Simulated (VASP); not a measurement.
# Si (Fd-3m) in VASP: single point with PBE

Aim: the single point of Si with PBE.

Everything below comes from runs of VASP 6.6.1. Logs are shortened: lines on timing, memory, paths and dates and some standing lists are left out, and cuts for length are marked.

**1. The cell of the first run**

Symmetry: Fd-3m, No. 227, cubic system. The conventional cell has a = 5.728 Å, b = 5.728 Å, c = 5.728 Å, α = 90.00°, β = 90.00°, γ = 90.00°. Within 3.3 Å of Si (site symmetry -43m) lie 4 Si at 2.48 Å.

**2. Single point, PBE (Sn replaced by Si, lengths x 0.879, strained)**

Input file INCAR:

```
PREC = Accurate
ENCUT = 500
EDIFF = 1E-6
ISMEAR = 0
SIGMA = 0.1
LREAL = F
LASPH = T
NELM = 120
ALGO = Normal
ISIF = 2
LWAVE = F
LCHARG = T
GGA = PE
LELF = T
LVHAR = T
NBANDS = 11
GGA_COMPAT = F
```

Input file KPOINTS:

```
regular mesh
0
Gamma
  6 6 6
```

Input file POSCAR:

```
Si
1.0
    0.0000000000      2.8640260158      2.8640260158
    2.8640260158      0.0000000000      2.8640260158
    2.8640260158      2.8640260158      0.0000000000
Si
2
Direct
    0.5000000000      0.5000000000      0.5000000000
    0.7500000000      0.7500000000      0.7500000000
```

Potentials or basis: VASP PAW PBE potentials, release 64 (Si).

On the command line:

```sh
$ cat potpaw_PBE.64/Si/POTCAR > POTCAR
$ mpirun -np 1 vasp_std > vasp.out
```

OUTCAR:

```text
PREC = Accurate
   ENCUT = 500
   EDIFF = 1E-6
   ISMEAR = 0
   LREAL = F
   LASPH = T
   NELM = 120
   ISIF = 2
   GGA = PE

 ion  position               nearest neighbor table
   1  0.500  0.500  0.500-   2 2.48   2 2.48   2 2.48   2 2.48
   2  0.750  0.750  0.750-   1 2.48   1 2.48   1 2.48   1 2.48

  LATTYP: Found a face centered cubic cell.
 ALAT       =     5.7280520316

  Lattice vectors:

 A1 = (   0.0000000000,   2.8640260158,   2.8640260158)
 A2 = (   2.8640260158,   0.0000000000,   2.8640260158)
 A3 = (   2.8640260158,   2.8640260158,   0.0000000000)

Analysis of symmetry for initial positions (statically):
=====================================================================
 Subroutine PRICEL returns:
 Original cell was already a primitive cell.

 Routine SETGRP: Setting up the symmetry group for a
 face centered cubic supercell.

 Subroutine GETGRP returns: Found 48 space group operations
 (whereof 24 operations were pure point group operations)
 out of a pool of 48 trial point group operations.

The static configuration has the point symmetry T_d .
 The point group associated with its full space group is O_h .

Analysis of symmetry for dynamics (positions and initial velocities):
=====================================================================
 Subroutine PRICEL returns:
 Original cell was already a primitive cell.

 Routine SETGRP: Setting up the symmetry group for a
 face centered cubic supercell.

 Subroutine GETGRP returns: Found 48 space group operations
 (whereof 24 operations were pure point group operations)
 out of a pool of 48 trial point group operations.

The dynamic configuration has the point symmetry T_d .
 The point group associated with its full space group is O_h .

 Subroutine INISYM returns: Found 48 space group operations
 (whereof 24 operations are pure point group operations),
 and found     1 'primitive' translations

----------------------------------------------------------------------------------------

                                     Primitive cell

  volume of cell :      46.9852

  direct lattice vectors                    reciprocal lattice vectors
     0.000000000  2.864026016  2.864026016    -0.174579420  0.174579420  0.174579420
     2.864026016  0.000000000  2.864026016     0.174579420 -0.174579420  0.174579420
     2.864026016  2.864026016  0.000000000     0.174579420  0.174579420 -0.174579420

  length of vectors
     4.050344435  4.050344435  4.050344435     0.302380425  0.302380425  0.302380425
[... 80 lines left out ...]
   POTIM  = 0.5000    time-step for ionic-motion
   TEBEG  =    0.0;   TEEND  =   0.0 temperature during run
   PSTRESS=    0.0 pullay stress
   NELECT =       8.0000    total number of electrons
   NUPDOWN=      -1.0000    fix difference up-down
   EMIN   =  10.00;   EMAX   =-10.00  energy-range for DOS
   EFERMI =   0.00;   METHOD = LEGACY
   ISMEAR =     0;   SIGMA  =   0.10  broadening in eV -4-tet -1-fermi 0-gaus
   EFERMI_NEDOS =   21; number of points for ismear=-14 and -15
   IALGO  =     38    algorithm
   IMIX   =      4    mixing-type and parameters
     AMIX     =   0.40;   BMIX     =  1.00
     AMIX_MAG =   1.60;   BMIX_MAG =  1.00
  volume/ion in A,a.u.               =      23.49       158.54
  Fermi-wavevector in a.u.,A,eV,Ry     =   0.907370  1.714681 11.201959  0.823321
  Thomas-Fermi vector in A             =   2.031169
   LORBIT       =      0    0 simple, 1 ext, 2 COOP (PROOUT), +10 PAW based schemes
   GGA     = PE    functional components
   LHFCALC =     F    Hartree Fock is set to
   AEXX    =    0.0000 exact exchange contribution
   IVDW    =     0    specifies the selected vdW correction
   LEPSILON=     F    determine dielectric tensor
   LRPA    =     F    only Hartree local field effects (RPA)
 non-spin polarized calculation
 Gauss-broadening in eV      SIGMA  =   0.10
  energy-cutoff  :      500.00
  volume of cell :       46.99
 maximum number of plane-waves:      1243
 NGX is ok and might be reduce to    30

 number of electron       8.0000000 magnetization

 Free energy of the ion-electron system (eV)
  ---------------------------------------------------
  ext. energy  EPLUGINS =         0.00000000
  ---------------------------------------------------
  free energy    TOTEN  =       -10.63101739 eV

  energy without entropy =      -10.63101739  energy(sigma->0) =      -10.63101739

 E-fermi :   4.7664     XC(G=0):  -8.7894

 val. band max:        4.3291765121   @ k =   0.0000   0.0000   0.0000
 cond. band min:       5.2546473354   @ k =   0.3333   0.3333   0.0000
 fundamental gap:      0.9254708232
 Fermi energy:         4.7663833654

 k-point     1 :       0.0000    0.0000    0.0000
  band No.  band energies     occupation
      1      -6.6049      2.00000
      2       4.3292      2.00000
      3       4.3292      2.00000
      4       4.3292      2.00000
      5       5.9641      0.00000
      6       6.8112      0.00000
      7       6.8112      0.00000
      8       6.8112      0.00000
      9      11.6921      0.00000
     10      11.9474      0.00000
     11      11.9474      0.00000
[... 197 lines left out ...]
 k-point    16 :      -0.3333    0.5000    0.1667
  band No.  band energies     occupation
      1      -2.9392      2.00000
      2      -2.9392      2.00000
      3       1.2693      2.00000
      4       1.2693      2.00000
      5       7.0540      0.00000
      6       7.0540      0.00000
      7      10.4905      0.00000
      8      10.4905      0.00000
      9      13.9504      0.00000
     10      13.9504      0.00000
     11      16.0929      0.00000

------------------------ aborting loop because EDIFF is reached ----------------------------------------

  FORCE on cell =-STRESS in cart. coord.  units (eV):
  Direction    XX          YY          ZZ          XY          YZ          ZX
  --------------------------------------------------------------------------------------
  -------------------------------------------------------------------------------------
  Total       -2.6686102     -2.6686102     -2.6686102      0.0000000      0.0000000      0.0000000
  in kB      -90.9986293    -90.9986293    -90.9986293      0.0000000      0.0000000      0.0000000
  external PRESSURE =     -90.9986293 kB  Pullay stress =       0.0000000 kB

 VOLUME and BASIS-vectors are now :
 -----------------------------------------------------------------------------
  energy-cutoff  :      500.00
  volume of cell :       46.99
      direct lattice vectors                 reciprocal lattice vectors
     0.000000000  2.864026016  2.864026016    -0.174579420  0.174579420  0.174579420
     2.864026016  0.000000000  2.864026016     0.174579420 -0.174579420  0.174579420
     2.864026016  2.864026016  0.000000000     0.174579420  0.174579420 -0.174579420

 POSITION                                       TOTAL-FORCE (eV/Angst)
 -----------------------------------------------------------------------------------
      2.86403      2.86403      2.86403        -0.000000     -0.000000     -0.000000
      4.29604      4.29604      4.29604         0.000000      0.000000      0.000000
 -----------------------------------------------------------------------------------
    total drift:                                0.000000     -0.000000     -0.000000

  FREE ENERGIE OF THE ION-ELECTRON SYSTEM (eV)
  ---------------------------------------------------
  free  energy   TOTEN  =       -10.6310173936 eV

  energy  without entropy=      -10.6310173936  energy(sigma->0) =      -10.63101739
```

OSZICAR:

```text
N       E                     dE             d eps       ncg     rms          rms(c)
DAV:   1     0.824022704341E+01    0.82402E+01   -0.30957E+03   352   0.550E+02
DAV:   2    -0.101543543118E+02   -0.18395E+02   -0.17841E+02   527   0.832E+01
DAV:   3    -0.107307943547E+02   -0.57644E+00   -0.57515E+00   446   0.126E+01
DAV:   4    -0.107356816078E+02   -0.48873E-02   -0.48866E-02   414   0.155E+00
DAV:   5    -0.107357433077E+02   -0.61700E-04   -0.61699E-04   464   0.163E-01    0.397E+00
DAV:   6    -0.106659908675E+02    0.69752E-01   -0.33343E-02   411   0.768E-01    0.240E+00
DAV:   7    -0.106292562065E+02    0.36735E-01   -0.75818E-02   404   0.126E+00    0.148E-01
DAV:   8    -0.106307409139E+02   -0.14847E-02   -0.41825E-03   397   0.330E-01    0.680E-02
DAV:   9    -0.106309992851E+02   -0.25837E-03   -0.28832E-04   432   0.954E-02    0.422E-02
DAV:  10    -0.106310158765E+02   -0.16591E-04   -0.16139E-05   408   0.237E-02    0.363E-03
DAV:  11    -0.106310173057E+02   -0.14293E-05   -0.18962E-06   432   0.699E-03    0.317E-03
DAV:  12    -0.106310173936E+02   -0.87887E-07   -0.49566E-07   358   0.422E-03
   1 F= -.10631017E+02 E0= -.10631017E+02  d E =-.398338E-11
```

It took 17 s on 1 thread of Intel Xeon 8259CL, shared host; peak memory 0.15 GiB.

Results:

| Quantity | Value |
| --- | --- |
| Free energy | -10.6310 eV |
| Pressure | -9.1 GPa |
| Band gap on the k mesh | 0.93 eV (least direct gap 1.63 eV) |

Levels at points of the mesh, in eV from the valence-band top:
```
           k point  band 1  band 2  band 3  band 4  band 5  band 6  band 7  band 8  band 9
(0.00, 0.00, 0.00)  -10.93    0.00    0.00    0.00    1.63    2.48    2.48    2.48    7.36
(0.50, 0.00, 0.00)   -8.98   -6.30   -1.06   -1.06    0.99    3.37    3.37    7.48   10.13
(0.50, 0.50, 0.00)   -7.35   -7.35   -2.45   -2.45    0.97    0.97    8.79    8.79   10.48
```

Caveat: the cell differs from its parent crystal (Sn replaced by Si, lengths x 0.879, strained); the cell stands under tension. A k mesh can miss the band edges.
